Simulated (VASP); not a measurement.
# Ni (Pm-3n) in VASP: a series of runs

The runs below take Ni through single point, relaxation of cell and atoms, with BLYP.

Everything below comes from runs of VASP 6.6.1. Logs are shortened: lines on timing, memory, paths and dates and some standing lists are left out, and cuts for length are marked.

### Step 1. The cell of the first run

It takes space group Pm-3n (No. 223, cubic). The conventional cell has a = 4.537 Å, b = 4.537 Å, c = 4.537 Å, α = 90.00°, β = 90.00°, γ = 90.00°. Within 3.3 Å of Ni (site symmetry m-3) lie 12 Ni at 2.54 Å. Within 3.0 Å of Ni (site symmetry -4m2) lie 14 Ni at 2.27 to 2.78 Å.

### Step 2. Single point, BLYP

Input file INCAR:

```
SYSTEM = Ni
  PREC = Accurate
  ENCUT = 520
  EDIFF = 1E-6
  ISMEAR = -1
  SIGMA = 0.1
  LREAL = .False.
  LASPH = .True.
  NELM = 80
  ALGO = Normal
  ISIF = 2
  LWAVE = .False.
  LCHARG = .True.
  GGA = B5
  ALDAX = 1.0
  AGGAX = 1.0
  AGGAC = 1.0
  ALDAC = 0.0
  LELF = .True.
  LVHAR = .True.
  NBANDS = 50
```

Input file KPOINTS:

```
regular mesh
0
Gamma
  6 6 6
  0 0 0
```

Input file POSCAR:

```
Ni
1.0
    4.5369555938      0.0000000000      0.0000000000
    0.0000000000      4.5369555938      0.0000000000
    0.0000000000      0.0000000000      4.5369555938
Ni
8
Direct
    0.0000000000      0.0000000000      0.0000000000
    0.5000000000      0.5000000000      0.5000000000
    0.2500000000      1.0000000000      0.5000000000
    0.7500000000      1.0000000000      0.5000000000
    0.5000000000      0.2500000000      0.0000000000
    0.5000000000      0.7500000000      0.0000000000
    1.0000000000      0.5000000000      0.2500000000
    0.0000000000      0.5000000000      0.7500000000
```

Potentials or basis: VASP PAW PBE potentials, release 64 (Ni).

On the command line:

```
> cat potpaw_PBE.64/Ni/POTCAR > POTCAR
> mpirun -np 1 vasp_std > vasp.out
```

OUTCAR:

```text
SYSTEM = Ni
   PREC = Accurate
   ENCUT = 520
   EDIFF = 1E-6
   ISMEAR = -1
   LREAL = .False.
   LASPH = .True.
   NELM = 80
   ISIF = 2
   GGA = B5

 ion  position               nearest neighbor table
   1  0.000  0.000  0.000-   3 2.54   4 2.54   5 2.54   6 2.54   7 2.54   8 2.54   3 2.54   4 2.54
                             7 2.54   8 2.54   5 2.54   6 2.54
   2  0.500  0.500  0.500-   3 2.54   4 2.54   5 2.54   6 2.54   7 2.54   8 2.54   5 2.54   6 2.54
                             3 2.54   4 2.54   7 2.54   8 2.54
   3  0.250  0.000  0.500-   4 2.27   4 2.27   1 2.54   1 2.54   2 2.54   2 2.54   8 2.78   5 2.78
                             5 2.78   6 2.78   6 2.78   7 2.78   8 2.78   7 2.78
   4  0.750  0.000  0.500-   3 2.27   3 2.27   1 2.54   1 2.54   2 2.54   2 2.54   8 2.78   5 2.78
                             5 2.78   6 2.78   6 2.78   7 2.78   8 2.78   7 2.78
   5  0.500  0.250  0.000-   6 2.27   6 2.27   1 2.54   2 2.54   2 2.54   1 2.54   8 2.78   4 2.78
                             3 2.78   4 2.78   3 2.78   7 2.78   7 2.78   8 2.78
   6  0.500  0.750  0.000-   5 2.27   5 2.27   1 2.54   2 2.54   2 2.54   1 2.54   8 2.78   4 2.78
                             3 2.78   4 2.78   3 2.78   7 2.78   7 2.78   8 2.78
   7  0.000  0.500  0.250-   8 2.27   8 2.27   1 2.54   2 2.54   1 2.54   2 2.54   3 2.78   4 2.78
                             5 2.78   3 2.78   4 2.78   6 2.78   5 2.78   6 2.78
   8  0.000  0.500  0.750-   7 2.27   7 2.27   1 2.54   2 2.54   1 2.54   2 2.54   3 2.78   4 2.78
                             5 2.78   3 2.78   4 2.78   6 2.78   5 2.78   6 2.78

  LATTYP: Found a simple cubic cell.
 ALAT       =     4.5369555938

  Lattice vectors:

 A1 = (   4.5369555938,   0.0000000000,   0.0000000000)
 A2 = (   0.0000000000,   4.5369555938,   0.0000000000)
 A3 = (   0.0000000000,   0.0000000000,   4.5369555938)

Analysis of symmetry for initial positions (statically):
=====================================================================
 Subroutine PRICEL returns:
 Original cell was already a primitive cell.

 Routine SETGRP: Setting up the symmetry group for a
 simple cubic supercell.

 Subroutine GETGRP returns: Found 48 space group operations
 (whereof 24 operations were pure point group operations)
 out of a pool of 48 trial point group operations.

The static configuration has the point symmetry T_h .
 The point group associated with its full space group is O_h .

Analysis of symmetry for dynamics (positions and initial velocities):
=====================================================================
 Subroutine PRICEL returns:
 Original cell was already a primitive cell.

 Routine SETGRP: Setting up the symmetry group for a
 simple cubic supercell.

 Subroutine GETGRP returns: Found 48 space group operations
 (whereof 24 operations were pure point group operations)
 out of a pool of 48 trial point group operations.

The dynamic configuration has the point symmetry T_h .
 The point group associated with its full space group is O_h .

 Subroutine INISYM returns: Found 48 space group operations
 (whereof 24 operations are pure point group operations),
 and found     1 'primitive' translations

----------------------------------------------------------------------------------------

                                     Primitive cell

  volume of cell :      93.3885

  direct lattice vectors                    reciprocal lattice vectors
     4.536955594  0.000000000  0.000000000     0.220412120  0.000000000  0.000000000
     0.000000000  4.536955594  0.000000000     0.000000000  0.220412120  0.000000000
     0.000000000  0.000000000  4.536955594     0.000000000  0.000000000  0.220412120

  length of vectors
     4.536955594  4.536955594  4.536955594     0.220412120  0.220412120  0.220412120

  position of ions in fractional coordinates (direct lattice)
     0.000000000  0.000000000  0.000000000
     0.500000000  0.500000000  0.500000000
     0.250000000  0.000000000  0.500000000
     0.750000000  0.000000000  0.500000000
     0.500000000  0.250000000  0.000000000
     0.500000000  0.750000000  0.000000000
     0.000000000  0.500000000  0.250000000
     0.000000000  0.500000000  0.750000000

  ion indices of the primitive-cell ions
   primitive index   ion index
                 1           1
                 2           2
                 3           3
                 4           4
                 5           5
                 6           6
                 7           7
                 8           8

----------------------------------------------------------------------------------------

 KPOINTS: regular mesh

Automatic generation of k-mesh.
 Grid dimensions read from file:
 generate k-points for:    6    6    6

 Generating k-lattice:

  Cartesian coordinates                     Fractional coordinates (reciprocal lattice)
     0.036735353  0.000000000  0.000000000     0.166666667  0.000000000  0.000000000
     0.000000000  0.036735353  0.000000000     0.000000000  0.166666667  0.000000000
     0.000000000  0.000000000  0.036735353     0.000000000  0.000000000  0.166666667

  Length of vectors
     0.036735353  0.036735353  0.036735353

  Shift w.r.t. Gamma in fractional coordinates (k-lattice)
     0.000000000  0.000000000  0.000000000

 Subroutine IBZKPT returns following result:
 ===========================================

 Found     20 irreducible k-points:

 Following reciprocal coordinates:
            Coordinates               Weight
  0.000000  0.000000  0.000000      1.000000
  0.166667  0.000000  0.000000      6.000000
  0.333333  0.000000  0.000000      6.000000
  0.500000  0.000000  0.000000      3.000000
  0.166667  0.166667  0.000000     12.000000
  0.333333  0.166667  0.000000     24.000000
[... 12 lines left out ...]
  0.500000  0.500000  0.333333      6.000000
  0.500000  0.500000  0.500000      1.000000
   k-points           NKPTS =     20   k-points in BZ     NKDIM =     20   number of bands    NBANDS=     50
   number of dos      NEDOS =    301   number of ions     NIONS =      8
   total plane-waves  NPLWV =  46656
   dimension x,y,z NGX =    36 NGY =   36 NGZ =   36
   dimension x,y,z NGXF=    72 NGYF=   72 NGZF=   72
   ions per type =               8
   NGX,Y,Z   is equivalent  to a cutoff of  13.19, 13.19, 13.19 a.u.
   NGXF,Y,Z  is equivalent  to a cutoff of  26.38, 26.38, 26.38 a.u.
 SYSTEM =  Ni
   PREC   = accura    normal or accurate (medium, high low for compatibility)
   ISTART =      0    job   : 0-new  1-cont  2-samecut
   ICHARG =      2    charge: 1-file 2-atom 10-const
   ISPIN  =      1    spin polarized calculation?
   LNONCOLLINEAR =      F non collinear calculations
   LSORBIT =      F    spin-orbit coupling
   LASPH  =      T    aspherical Exc in radial PAW
   ENCUT  =  520.0 eV  38.22 Ry    6.18 a.u.   8.44  8.44  8.44*2*pi/ulx,y,z
   NELM   =     80;   NELMIN=  2; NELMDL= -5     # of ELM steps
   EDIFF  = 0.1E-05   stopping-criterion for ELM
   LREAL  =      F    real-space projection
   EDIFFG = 0.1E-04   stopping-criterion for IOM
   NSW    =      0    number of steps for IOM
   IBRION =     -1    ionic relax: 0-MD 1-quasi-New 2-CG
   NFREE  =      0    steps in history (QN), initial steepest desc. (CG)
   ISIF   =      2    stress and relaxation
   ISYM   =      2    0-nonsym 1-usesym 2-fastsym
   POTIM  = 0.5000    time-step for ionic-motion
   TEBEG  =    0.0;   TEEND  =   0.0 temperature during run
   PSTRESS=    0.0 pullay stress
   NELECT =      80.0000    total number of electrons
   NUPDOWN=      -1.0000    fix difference up-down
   EMIN   =  10.00;   EMAX   =-10.00  energy-range for DOS
   EFERMI =   0.00;   METHOD = LEGACY
   ISMEAR =    -1;   SIGMA  =   0.10  broadening in eV -4-tet -1-fermi 0-gaus
   EFERMI_NEDOS =   21; number of points for ismear=-14 and -15
   IALGO  =     38    algorithm
   IMIX   =      4    mixing-type and parameters
     AMIX     =   0.40;   BMIX     =  1.00
     AMIX_MAG =   1.60;   BMIX_MAG =  1.00
  volume/ion in A,a.u.               =      11.67        78.78
  Fermi-wavevector in a.u.,A,eV,Ry     =   1.554797  2.938140 32.890629  2.417393
  Thomas-Fermi vector in A             =   2.658831
   LORBIT       =      0    0 simple, 1 ext, 2 COOP (PROOUT), +10 PAW based schemes
   GGA     = B5    functional components
   LHFCALC =     F    Hartree Fock is set to
   AEXX    =    0.0000 exact exchange contribution
   IVDW    =     0    specifies the selected vdW correction
   LEPSILON=     F    determine dielectric tensor
   LRPA    =     F    only Hartree local field effects (RPA)
 non-spin polarized calculation
  energy-cutoff  :      520.00
  volume of cell :       93.39
 maximum number of plane-waves:      2536
 NGX is ok and might be reduce to    36
   NGX = 17   NGY = 17   NGZ = 17

 number of electron      79.9999954 magnetization

 Free energy of the ion-electron system (eV)
  ---------------------------------------------------
  ext. energy  EPLUGINS =         0.00000000
  ---------------------------------------------------
  free energy    TOTEN  =       -36.01530840 eV

  energy without entropy =      -35.32066139  energy(sigma->0) =      -35.66798489

 E-fermi :   8.7195     XC(G=0): -12.2464

 val. band max:        8.7148712699   @ k =   0.3333   0.0000   0.0000
 cond. band min:       8.7321625046   @ k =   0.3333   0.3333   0.1667
 fundamental gap:      0.0172912347
 Fermi energy:         8.7195257999

 k-point     1 :       0.0000    0.0000    0.0000
  band No.  band energies     occupation
      1       0.4774      2.00000
      2       4.5650      2.00000
      3       4.5650      2.00000
      4       5.1493      2.00000
      5       5.6088      2.00000
      6       5.6088      2.00000
[... 42 lines left out ...]
     49      16.8845      0.00000
     50      16.8856      0.00000

 k-point     2 :       0.1667    0.0000    0.0000
  band No.  band energies     occupation
      1       0.6939      2.00000
      2       4.3599      2.00000
      3       4.6934      2.00000
      4       4.9034      2.00000
      5       5.5718      2.00000
      6       5.5718      2.00000
[... 946 lines left out ...]
 k-point    20 :       0.5000    0.5000    0.5000
  band No.  band energies     occupation
      1       4.8183      2.00000
      2       4.8183      2.00000
      3       4.8183      2.00000
      4       4.8183      2.00000
      5       4.8183      2.00000
      6       4.8183      2.00000
[... 42 lines left out ...]
     49      22.7704      0.00000
     50      22.7841      0.00000

------------------------ aborting loop because EDIFF is reached ----------------------------------------

  FORCE on cell =-STRESS in cart. coord.  units (eV):
  Direction    XX          YY          ZZ          XY          YZ          ZX
  --------------------------------------------------------------------------------------
  -------------------------------------------------------------------------------------
  Total        0.0864024      0.0864024      0.0864024      0.0000000      0.0000000      0.0000000
  in kB        1.4823235      1.4823235      1.4823235      0.0000000      0.0000000      0.0000000
  external PRESSURE =       1.4823235 kB  Pullay stress =       0.0000000 kB

 VOLUME and BASIS-vectors are now :
 -----------------------------------------------------------------------------
  energy-cutoff  :      520.00
  volume of cell :       93.39
      direct lattice vectors                 reciprocal lattice vectors
     4.536955594  0.000000000  0.000000000     0.220412120  0.000000000  0.000000000
     0.000000000  4.536955594  0.000000000     0.000000000  0.220412120  0.000000000
     0.000000000  0.000000000  4.536955594     0.000000000  0.000000000  0.220412120

 POSITION                                       TOTAL-FORCE (eV/Angst)
 -----------------------------------------------------------------------------------
      0.00000      0.00000      0.00000         0.000000     -0.000000     -0.000000
      2.26848      2.26848      2.26848         0.000000     -0.000000     -0.000000
      1.13424      0.00000      2.26848        -0.000000     -0.000000     -0.000000
      3.40272      0.00000      2.26848         0.000000      0.000000      0.000000
      2.26848      1.13424      0.00000         0.000000     -0.000000     -0.000000
      2.26848      3.40272      0.00000        -0.000000      0.000000      0.000000
      0.00000      2.26848      1.13424        -0.000000     -0.000000     -0.000000
      0.00000      2.26848      3.40272         0.000000      0.000000      0.000000
 -----------------------------------------------------------------------------------
    total drift:                                0.000000      0.000000     -0.000000

  FREE ENERGIE OF THE ION-ELECTRON SYSTEM (eV)
  ---------------------------------------------------
  free  energy   TOTEN  =       -36.0153083955 eV

  energy  without entropy=      -35.3206613858  energy(sigma->0) =      -35.66798489
```

Wall time 2 min (1 thread of Intel Xeon 8259CL, shared host); peak memory 0.23 GiB.

Results:

* Free energy: -36.0153 eV
* Pressure: 0.1 GPa
* Band gap on the k mesh: zero (bands 40 and 41 overlap by 0.12 eV)

Levels at points of the mesh, in eV from the Fermi level:
```
           k point  band 37  band 38  band 39  band 40  band 41  band 42  band 43  band 44  band 45  band 46
(0.00, 0.00, 0.00)    -0.18    -0.18    -0.01    -0.01    -0.01     1.48     1.48     1.48     2.82     2.82
(0.50, 0.00, 0.00)    -0.32    -0.32    -0.02    -0.02     0.22     0.22     2.25     2.25     2.65     2.65
(0.50, 0.50, 0.00)    -0.29    -0.13    -0.13    -0.12     0.03     0.10     0.10     0.28     2.52     4.25
(0.50, 0.50, 0.50)    -0.27    -0.27    -0.27    -0.27     0.61     0.61     0.61     0.61     0.61     0.61
```

Caveat: the PAW data sets were made with another functional, which shifts forces and pressure a little; the run has no spin polarisation.

### Step 3. Single point, BLYP

Input file INCAR:

```
  PREC = Accurate
  ENCUT = 520
  EDIFF = 1E-7
  ISMEAR = -1
  SIGMA = 0.1
  LREAL = False
  LASPH = True
  NELM = 60
  ALGO = Normal
  ISIF = 2
  LWAVE = False
  LCHARG = True
  GGA = B5
  ALDAX = 1.0
  AGGAX = 1.0
  AGGAC = 1.0
  ALDAC = 0.0
  LELF = True
  LVHAR = True
  NBANDS = 50
```

Input file KPOINTS:

```
regular mesh
0
Gamma
  8 8 8
```

POSCAR is that of step 2.

Potentials or basis: VASP PAW PBE potentials, release 64 (Ni).

On the command line:

```
> cat potpaw_PBE.64/Ni/POTCAR > POTCAR
> mpirun -np 1 vasp_std > vasp.out
```

Wall time 4.7 min (1 thread of Intel Xeon 8259CL, shared host); peak memory 0.27 GiB.

The run converged. Its results:

```
Free energy            : -36.0062 eV
Pressure               : 0.2 GPa
Band gap on the k mesh : zero (bands 40 and 41 overlap by 0.15 eV)
```

Levels at points of the mesh, in eV from the Fermi level:
| k point | band 38 | band 39 | band 40 | band 41 | band 42 | band 43 | band 44 | band 45 |
| --- | --- | --- | --- | --- | --- | --- | --- | --- |
| (0.00, 0.00, 0.00) | -0.18 | -0.01 | -0.01 | -0.01 | 1.48 | 1.48 | 1.48 | 2.82 |
| (0.50, 0.00, 0.00) | -0.32 | -0.02 | -0.02 | 0.22 | 0.22 | 2.25 | 2.25 | 2.65 |
| (0.50, 0.50, 0.00) | -0.13 | -0.13 | -0.12 | 0.03 | 0.10 | 0.10 | 0.28 | 2.52 |
| (0.50, 0.50, 0.50) | -0.26 | -0.26 | -0.26 | 0.61 | 0.61 | 0.61 | 0.61 | 0.61 |

Caveat: the PAW data sets were made with another functional, which shifts forces and pressure a little; the run has no spin polarisation.

### Step 4. Relaxation of cell and atoms, BLYP

This run uses another cell than the first one, of 10.94 Å³/atom.

Input file INCAR:

```
AGGAC = 1.0 ; AGGAX = 1.0
ALDAC = 0.0 ; ALDAX = 1.0
ALGO = Normal ; EDIFF = 1E-7
EDIFFG = -0.01 ; ENCUT = 600
GGA = B5 ; IBRION = 2
ISIF = 3 ; ISMEAR = -1
LASPH = True ; LCHARG = False
LREAL = False ; LWAVE = False
NELM = 60 ; NSW = 80
PREC = Accurate ; SIGMA = 0.1
```

Input file KPOINTS:

```
k-points
0
Gamma
  6 6 6
```

Input file POSCAR:

```
Ni
1.0
    4.4398105893      0.0000000000      0.0000000000
    0.0000000000      4.4398105893      0.0000000000
    0.0000000000      0.0000000000      4.4398105893
Ni
8
Direct
    0.0000000000      0.0000000000      0.0000000000
    0.5000000000      0.5000000000      0.5000000000
    0.2500000000      0.0000000000      0.5000000000
    0.7500000000      0.0000000000      0.5000000000
    0.5000000000      0.2500000000      0.0000000000
    0.5000000000      0.7500000000      0.0000000000
    0.0000000000      0.5000000000      0.2500000000
    0.0000000000      0.5000000000      0.7500000000
```

On the command line:

```
> cat potpaw_PBE.64/Ni/POTCAR > POTCAR
> mpirun -np 1 vasp_std > vasp.out
```

Wall time 9 min (1 thread of Intel Xeon 8259CL, shared host); peak memory 0.25 GiB.

Results (log left out):

| Quantity | Value |
| --- | --- |
| Free energy | -36.0138 eV |
| Relaxed volume | 11.68 Å³/atom |
| Relaxed cell | a = 4.538 Å, b = 4.538 Å, c = 4.538 Å, α = 90.00°, β = 90.00°, γ = 90.00° |
| Space group after relaxing (to 0.1 Å) | Pm-3n (No. 223) |
| Energy gained by relaxing | 26.5 meV/atom |
| Ionic steps | 3 |
| Pressure after relaxing | -0.1 GPa |
| Band gap on the k mesh | zero (bands 40 and 41 overlap by 0.12 eV) |

Step by step:
| step | energy change (eV) | largest force (eV/Å) | pressure (GPa) | volume (Å³) |
| --- | --- | --- | --- | --- |
| 1 | 0.0000 | 0.0000 | 12.26 | 87.52 |
| 2 | -0.0864 | 0.0000 | -7.47 | 98.55 |
| 3 | -0.2119 | 0.0000 | -0.08 | 93.46 |

Final structure:
```yaml
crystal:
  lattice:
    - [4.53816, 0.00000, 0.00000]
    - [0.00000, 4.53816, 0.00000]
    - [0.00000, 0.00000, 4.53816]
  atoms:
    - { symbol: Ni, position: [0.00000, 0.00000, 0.00000] }
    - { symbol: Ni, position: [0.50000, 0.50000, 0.50000] }
    - { symbol: Ni, position: [0.25000, 0.00000, 0.50000] }
    - { symbol: Ni, position: [0.75000, 0.00000, 0.50000] }
    - { symbol: Ni, position: [0.50000, 0.25000, 0.00000] }
    - { symbol: Ni, position: [0.50000, 0.75000, 0.00000] }
    - { symbol: Ni, position: [0.00000, 0.50000, 0.25000] }
    - { symbol: Ni, position: [0.00000, 0.50000, 0.75000] }
```

Levels at points of the mesh, in eV from the Fermi level:
| k point | band 37 | band 38 | band 39 | band 40 | band 41 | band 42 | band 43 | band 44 | band 45 | band 46 |
| --- | --- | --- | --- | --- | --- | --- | --- | --- | --- | --- |
| (0.00, 0.00, 0.00) | -0.18 | -0.18 | -0.01 | -0.01 | -0.01 | 1.48 | 1.48 | 1.48 | 2.82 | 2.82 |
| (0.50, 0.00, 0.00) | -0.32 | -0.32 | -0.02 | -0.02 | 0.22 | 0.22 | 2.25 | 2.25 | 2.65 | 2.65 |
| (0.50, 0.50, 0.00) | -0.28 | -0.13 | -0.13 | -0.12 | 0.03 | 0.10 | 0.10 | 0.28 | 2.52 | 4.24 |
| (0.50, 0.50, 0.50) | -0.26 | -0.26 | -0.26 | -0.26 | 0.61 | 0.61 | 0.61 | 0.61 | 0.61 | 0.61 |

Caveat: the PAW data sets were made with another functional, which shifts forces and pressure a little; the run has no spin polarisation. Spin polarisation is off, so any magnetic state and its effect on volume and gap are missing.

### Step 5. Overview

```tsv
task	cell	k mesh	cutoff (eV)	gap on the mesh (eV)	pressure (GPa)
single point	a = 4.537 Å, 8 atoms	6 × 6 × 6	520	none	0.1
single point	a = 4.537 Å, 8 atoms	8 × 8 × 8	520	none	0.2
relaxation of cell and atoms	relaxed from a = 4.440 Å, 8 atoms	6 × 6 × 6	600	none	-0.1
```

Alike in all rows: level BLYP; potentials or basis VASP PAW PBE potentials, release 64 (Ni); no spin polarisation; smearing fermi-dirac 0.1 eV.

Caveats: the PAW data sets were made with another functional, which shifts forces and pressure a little; the run has no spin polarisation.

Absolute energies hang on the potentials; compare differences alone.
